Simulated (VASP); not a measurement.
# SnO (P1) in VASP: single point with PBEsol

Aim: the single point of SnO with PBEsol.

Everything below comes from runs of VASP 6.6.1. Logs are shortened: lines on timing, memory, paths and dates and some standing lists are left out, and cuts for length are marked.

### Step 1. The cell of the first run

The typed cell holds 4 atoms: a = 3.627 Å, b = 5.801 Å, c = 4.122 Å, α = 94.32°, β = 92.77°, γ = 91.22°.

### Step 2. Single point, PBEsol (atoms moved at random and the cell strained at random)

INCAR reads:

```
SYSTEM = SnO
PREC = Accurate
ENCUT = 520
EDIFF = 1E-7
ISMEAR = 0
SIGMA = 0.05
LREAL = .False.
LASPH = .True.
NELM = 80
ALGO = Normal
ISIF = 2
LWAVE = .False.
LCHARG = .False.
GGA = PS
NBANDS = 28
```

KPOINTS reads:

```
Automatic mesh
0
Gamma
  8 6 6
  0 0 0
```

POSCAR reads:

```
SnO
1.0
    3.6255172638     -0.0391548573     -0.0839536518
   -0.0662200899      5.7970086121     -0.2142916969
   -0.1056480688     -0.1594495123      4.1178008919
Sn O
2 2
Direct
   -0.0028730646      0.2281009447      0.5205732709
    0.5082287745      0.7567446642      0.0102294914
   -0.0183555115      0.9021643379      0.7555552548
    0.5129998015      0.1129900532      0.2136439829
```

Potentials or basis: VASP PAW PBE potentials, release 64 (Sn_d, O).

Run with:

```console
> cat potpaw_PBE.64/Sn_d/POTCAR potpaw_PBE.64/O/POTCAR > POTCAR
> mpirun -np 1 vasp_std > vasp.out
```

OUTCAR:

```text
SYSTEM = SnO
   PREC = Accurate
   ENCUT = 520
   EDIFF = 1E-7
   ISMEAR = 0
   LREAL = .False.
   LASPH = .True.
   NELM = 80
   ISIF = 2
   GGA = PS

 ion  position               nearest neighbor table
   1  0.997  0.228  0.521-   4 2.18   3 2.19   4 2.39   2 3.69
   2  0.508  0.757  0.010-   4 2.17   3 2.24   3 2.34   1 3.69
   3  0.982  0.902  0.756-   1 2.19   2 2.24   2 2.34
   4  0.513  0.113  0.214-   2 2.17   1 2.18   1 2.39

  LATTYP: Found a triclinic cell.
 ALAT       =     4.1222408768
 B/A-ratio  =     1.6639558978
 C/A-ratio  =     0.8797886005
 COS(alpha) =     0.0470954168
 COS(beta)  =     0.0483266663
 COS(gamma) =     0.5373268868

  Lattice vectors:

 A1 = (  -0.1056480688,  -0.1594495123,   4.1178008919)
 A2 = (  -0.1718681587,   5.6375590998,   3.9035091950)
 A3 = (  -3.6255172638,   0.0391548573,   0.0839536518)

Analysis of symmetry for initial positions (statically):
=====================================================================
 Subroutine PRICEL returns:
 Original cell was already a primitive cell.

 Routine SETGRP: Setting up the symmetry group for a
 triclinic supercell.

 Subroutine GETGRP returns: Found  1 space group operations
 (whereof  1 operations were pure point group operations)
 out of a pool of  2 trial point group operations.

The static configuration has the point symmetry C_1 .

Analysis of symmetry for dynamics (positions and initial velocities):
=====================================================================
 Subroutine PRICEL returns:
 Original cell was already a primitive cell.

 Routine SETGRP: Setting up the symmetry group for a
 triclinic supercell.

 Subroutine GETGRP returns: Found  1 space group operations
 (whereof  1 operations were pure point group operations)
 out of a pool of  2 trial point group operations.

The dynamic configuration has the point symmetry C_1 .

 Subroutine INISYM returns: Found  1 space group operations
 (whereof  1 operations are pure point group operations),
 and found     1 'primitive' translations

----------------------------------------------------------------------------------------

                                     Primitive cell

  volume of cell :      86.3567

  direct lattice vectors                    reciprocal lattice vectors
     3.625517264 -0.039154857 -0.083953652     0.276026700  0.003419776  0.007214280
    -0.066220090  5.797008612 -0.214291697     0.002022058  0.172775088  0.006742077
    -0.105648069 -0.159449512  4.117800892     0.005732856  0.009060994  0.243346015

  length of vectors
     3.626700532  5.801345954  4.122240877     0.276142137  0.172918406  0.243582122

  position of ions in fractional coordinates (direct lattice)
     0.997126935  0.228100945  0.520573271
     0.508228774  0.756744664  0.010229491
     0.981644489  0.902164338  0.755555255
     0.512999802  0.112990053  0.213643983

  ion indices of the primitive-cell ions
   primitive index   ion index
                 1           1
                 2           2
                 3           3
                 4           4

----------------------------------------------------------------------------------------

 KPOINTS: Automatic mesh

Automatic generation of k-mesh.
 Grid dimensions read from file:
 generate k-points for:    8    6    6

 Generating k-lattice:

  Cartesian coordinates                     Fractional coordinates (reciprocal lattice)
     0.034503337  0.000427472  0.000901785     0.125000000  0.000000000  0.000000000
     0.000337010  0.028795848  0.001123679     0.000000000  0.166666667 -0.000000000
     0.000955476  0.001510166  0.040557669     0.000000000  0.000000000  0.166666667

  Length of vectors
     0.034517767  0.028819734  0.040597020

  Shift w.r.t. Gamma in fractional coordinates (k-lattice)
     0.000000000  0.000000000  0.000000000

 Subroutine IBZKPT returns following result:
 ===========================================

 Found    148 irreducible k-points:

 Following reciprocal coordinates:
            Coordinates               Weight
  0.000000  0.000000  0.000000      1.000000
  0.125000  0.000000 -0.000000      2.000000
  0.250000  0.000000 -0.000000      2.000000
  0.375000  0.000000 -0.000000      2.000000
  0.500000  0.000000 -0.000000      1.000000
 -0.000000  0.166667  0.000000      2.000000
[... 16 lines left out ...]
  0.125000  0.500000  0.000000      2.000000
  0.250000  0.500000 -0.000000      2.000000
 [... further k-points ...]
   k-points           NKPTS =    148   k-points in BZ     NKDIM =    148   number of bands    NBANDS=     28
   number of dos      NEDOS =    301   number of ions     NIONS =      4
   total plane-waves  NPLWV =  43008
   dimension x,y,z NGX =    28 NGY =   48 NGZ =   32
   dimension x,y,z NGXF=    56 NGYF=   96 NGZF=   64
   ions per type =               2   2
   NGX,Y,Z   is equivalent  to a cutoff of  12.84, 13.76, 12.91 a.u.
   NGXF,Y,Z  is equivalent  to a cutoff of  25.67, 27.51, 25.81 a.u.
 SYSTEM =  SnO
   PREC   = accura    normal or accurate (medium, high low for compatibility)
   ISTART =      0    job   : 0-new  1-cont  2-samecut
   ICHARG =      2    charge: 1-file 2-atom 10-const
   ISPIN  =      1    spin polarized calculation?
   LNONCOLLINEAR =      F non collinear calculations
   LSORBIT =      F    spin-orbit coupling
   LASPH  =      T    aspherical Exc in radial PAW
   ENCUT  =  520.0 eV  38.22 Ry    6.18 a.u.   6.74 10.79  7.66*2*pi/ulx,y,z
   NELM   =     80;   NELMIN=  2; NELMDL= -5     # of ELM steps
   EDIFF  = 0.1E-06   stopping-criterion for ELM
   LREAL  =      F    real-space projection
   EDIFFG = 0.1E-05   stopping-criterion for IOM
   NSW    =      0    number of steps for IOM
   IBRION =     -1    ionic relax: 0-MD 1-quasi-New 2-CG
   NFREE  =      0    steps in history (QN), initial steepest desc. (CG)
   ISIF   =      2    stress and relaxation
   ISYM   =      2    0-nonsym 1-usesym 2-fastsym
   POTIM  = 0.5000    time-step for ionic-motion
   TEBEG  =    0.0;   TEEND  =   0.0 temperature during run
   PSTRESS=    0.0 pullay stress
   NELECT =      40.0000    total number of electrons
   NUPDOWN=      -1.0000    fix difference up-down
   EMIN   =  10.00;   EMAX   =-10.00  energy-range for DOS
   EFERMI =   0.00;   METHOD = LEGACY
   ISMEAR =     0;   SIGMA  =   0.05  broadening in eV -4-tet -1-fermi 0-gaus
   EFERMI_NEDOS =   21; number of points for ismear=-14 and -15
   IALGO  =     38    algorithm
   IMIX   =      4    mixing-type and parameters
     AMIX     =   0.40;   BMIX     =  1.00
     AMIX_MAG =   1.60;   BMIX_MAG =  1.00
  volume/ion in A,a.u.               =      21.59       145.69
  Fermi-wavevector in a.u.,A,eV,Ry     =   1.266668  2.393655 21.829837  1.604448
  Thomas-Fermi vector in A             =   2.399857
   LORBIT       =      0    0 simple, 1 ext, 2 COOP (PROOUT), +10 PAW based schemes
   GGA     = PS    functional components
   LHFCALC =     F    Hartree Fock is set to
   AEXX    =    0.0000 exact exchange contribution
   IVDW    =     0    specifies the selected vdW correction
   LEPSILON=     F    determine dielectric tensor
   LRPA    =     F    only Hartree local field effects (RPA)
 non-spin polarized calculation
 Gauss-broadening in eV      SIGMA  =   0.05
  energy-cutoff  :      520.00
  volume of cell :       86.36
 maximum number of plane-waves:      2344
   NGX = 13   NGY = 21   NGZ = 15

 number of electron      40.0000001 magnetization

 Free energy of the ion-electron system (eV)
  ---------------------------------------------------
  ext. energy  EPLUGINS =         0.00000000
  ---------------------------------------------------
  free energy    TOTEN  =       -23.26342958 eV

  energy without entropy =      -23.26342958  energy(sigma->0) =      -23.26342958

 E-fermi :   4.2664     XC(G=0):  -9.4646

 val. band max:        4.0532551440   @ k =   0.0000   0.0000   0.0000
 cond. band min:       5.2537338309   @ k =   0.3750   0.5000   0.0000
 fundamental gap:      1.2004786869
 Fermi energy:         4.2663554359

 k-point     1 :       0.0000    0.0000    0.0000
  band No.  band energies     occupation
      1     -16.9447      2.00000
      2     -16.8177      2.00000
      3     -16.7732      2.00000
      4     -16.7180      2.00000
      5     -16.7023      2.00000
      6     -16.6740      2.00000
[... 20 lines left out ...]
     27      12.5420      0.00000
     28      12.9002      0.00000

 k-point     2 :       0.1250    0.0000   -0.0000
  band No.  band energies     occupation
      1     -16.9405      2.00000
      2     -16.8150      2.00000
      3     -16.7832      2.00000
      4     -16.7123      2.00000
      5     -16.7045      2.00000
      6     -16.6748      2.00000
[... 20 lines left out ...]
     27      12.5203      0.00000
     28      13.2437      0.00000

 k-point     3 :       0.2500    0.0000   -0.0000
  band No.  band energies     occupation
      1     -16.9339      2.00000
      2     -16.8318      2.00000
      3     -16.7893      2.00000
      4     -16.7171      2.00000
      5     -16.6948      2.00000
      6     -16.6791      2.00000
[... 20 lines left out ...]
     27      12.2551      0.00000
     28      13.3644      0.00000

 k-point     4 :       0.3750    0.0000   -0.0000
  band No.  band energies     occupation
      1     -16.9284      2.00000
      2     -16.8760      2.00000
      3     -16.7770      2.00000
      4     -16.7220      2.00000
      5     -16.6979      2.00000
      6     -16.6747      2.00000
[... 578 lines left out ...]
     27      11.9565      0.00000
     28      13.6317      0.00000

 k-point    23 :       0.1250    0.5000    0.0000
  band No.  band energies     occupation
      1     -16.9354      2.00000
      2     -16.8145      2.00000
      3     -16.7829      2.00000
      4     -16.7135      2.00000
      5     -16.7037      2.00000
      6     -16.6711      2.00000
[... 20 lines left out ...]
     27      12.2328      0.00000
     28      13.7430      0.00000

 k-point    24 :       0.2500    0.5000   -0.0000
  band No.  band energies     occupation
      1     -16.9342      2.00000
      2     -16.8337      2.00000
      3     -16.7892      2.00000
      4     -16.7143      2.00000
      5     -16.6952      2.00000
      6     -16.6761      2.00000
[... 20 lines left out ...]
     27      12.4892      0.00000
     28      13.4626      0.00000

 [... further k-points ...]
[... 5 lines left out ...]
  --------------------------------------------------------------------------------------
  -------------------------------------------------------------------------------------
  Total       -6.1358807     -4.4552060     -3.4188284      0.1493718      1.4614639      0.4821368
  in kB     -113.8390826    -82.6575010    -63.4295723      2.7712980     27.1145608      8.9450915
  external PRESSURE =     -86.6420520 kB  Pullay stress =       0.0000000 kB

 VOLUME and BASIS-vectors are now :
 -----------------------------------------------------------------------------
  energy-cutoff  :      520.00
  volume of cell :       86.36
      direct lattice vectors                 reciprocal lattice vectors
     3.625517264 -0.039154857 -0.083953652     0.276026700  0.003419776  0.007214280
    -0.066220090  5.797008612 -0.214291697     0.002022058  0.172775088  0.006742077
    -0.105648069 -0.159449512  4.117800892     0.005732856  0.009060994  0.243346015

 POSITION                                       TOTAL-FORCE (eV/Angst)
 -----------------------------------------------------------------------------------
      3.54500      1.20026      2.01102         0.100369     -1.126344     -0.231023
      1.79140      4.36532     -0.16271        -0.095059      1.849262     -0.662344
      3.41940      5.07095      2.83549         0.179241     -0.451317     -0.037432
      1.82984      0.60085      0.81246        -0.184551     -0.271601      0.930800
 -----------------------------------------------------------------------------------
    total drift:                               -0.000113      0.000196     -0.000122

  FREE ENERGIE OF THE ION-ELECTRON SYSTEM (eV)
  ---------------------------------------------------
  free  energy   TOTEN  =       -23.2634295776 eV

  energy  without entropy=      -23.2634295776  energy(sigma->0) =      -23.26342958
```

Wall time 5.4 min (1 thread of Intel Xeon Platinum 8259CL at 2.50GHz (Skylake/Cascade Lake), shared host); peak memory 0.4 GiB.

What came out:

| Property | Result |
| --- | --- |
| Free energy | -23.2634 eV |
| Pressure | -8.7 GPa |
| Largest force | 1.967 eV/Å |
| Band gap on the k mesh | 1.20 eV (least direct gap 2.00 eV) |

Forces on the atoms (eV/Å):
```
Sn   0.100 -1.126 -0.231
Sn  -0.095  1.849 -0.662
O    0.179 -0.451 -0.037
O   -0.185 -0.272  0.931
```

Levels at points of the mesh, in eV from the valence-band top:
```csv
k point,band 17,band 18,band 19,band 20,band 21,band 22,band 23,band 24
"(0.00, 0.00, 0.00)",-2.90,-2.17,-1.61,0.00,2.45,2.99,5.28,5.90
"(0.50, 0.00, 0.00)",-2.31,-2.01,-1.54,-1.27,2.39,2.67,4.84,5.15
"(0.00, 0.50, 0.00)",-3.28,-2.21,-1.53,-1.08,3.45,3.71,4.23,4.78
"(0.50, 0.50, 0.00)",-2.45,-1.94,-1.37,-0.93,1.51,1.96,5.51,5.84
"(0.00, 0.00, 0.50)",-2.94,-2.65,-1.67,-1.23,1.79,2.33,4.69,5.40
"(0.50, 0.00, 0.50)",-3.01,-2.68,-1.36,-1.01,1.66,2.08,3.78,4.43
"(0.00, 0.50, 0.50)",-2.62,-2.39,-1.64,-1.21,1.46,1.79,5.25,5.63
"(0.50, 0.50, 0.50)",-3.26,-2.83,-0.72,-0.41,1.98,2.25,3.60,3.89
```

Caveat: the cell differs from its parent crystal (atoms moved at random and the cell strained at random); the stress differs along the axes, from -11 to -6 GPa; the PAW data sets were made with another functional, which shifts forces and pressure a little; spin-orbit coupling is left out, which moves the levels of the heavy elements. A k mesh can miss the band edges.
